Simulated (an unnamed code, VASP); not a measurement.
## Two plane-wave programs on CaF3

Contents of INCAR:

```
SYSTEM = CaF3
PREC = Accurate ; ENCUT = 520
EDIFF = 1E-6 ; ISMEAR = -1
SIGMA = 0.1 ; LREAL = .FALSE.
LASPH = .TRUE. ; NELM = 100
ALGO = Normal ; ISIF = 2
LWAVE = .FALSE. ; LCHARG = .FALSE.
GGA = CA ; NBANDS = 24
```

KPOINTS

```
regular mesh
0
G
  9 9 9
  0 0 0
```

File POSCAR:

```
CaF3
1.0
   -1.8994070000      1.8994070000      3.2226830000
    1.8994070000     -1.8994070000      3.2226830000
    1.8994070000      1.8994070000     -3.2226830000
Ca F
1 3
Direct
    0.0000000000      0.0000000000      0.0000000000
    0.7500000000      0.2500000000      0.5000000000
    0.2434189987      0.7500000000      0.4934189987
    0.5000000000      0.5000000000      0.0000000000
```

Input for the unnamed code:

```yaml
crystal:
  lattice:
    - [-1.899407, 1.899407, 3.222683]
    - [1.899407, -1.899407, 3.222683]
    - [1.899407, 1.899407, -3.222683]
  atoms:
    - { symbol: Ca, position: [0.0, 0.0, 0.0] }
    - { symbol: F, position: [0.75, 0.25, 0.5] }
    - { symbol: F, position: [0.24341899866642588, 0.75, 0.4934189986664259] }
    - { symbol: F, position: [0.5, 0.5, 0.0] }
kpoints:
  mp_grid:
    grid: [9, 9, 9]
hamiltonian:
  xc: lda
  pseudopotentials:
    kind: paw
scf:
  occupations:
    method: fermi_dirac
output:
  forces: true
```

Alike in both runs: task single point; functional LDA; k mesh 9 × 9 × 9; no spin polarisation.

```csv
,VASP,unnamed code
version,VASP 6.6.1,unnamed code
potentials or method,"VASP PAW LDA potentials, release 64 (Ca_sv, F)","plane waves, PAW"
plane-wave cutoff (eV),520,420
occupations,"fermi-dirac, width 0.1 eV",fermi-dirac
valence electrons in the cell,31,31
```

```csv
,VASP,unnamed code,unnamed code less VASP
rms of the force components (eV/Å),0.007,0.006,-0.0007
```

LDA's correlation is that of Perdew and Zunger in VASP and of Perdew and Wang (1992) in the unnamed code. Atom by atom the forces differ by 0.001 eV/Å (rms over components).
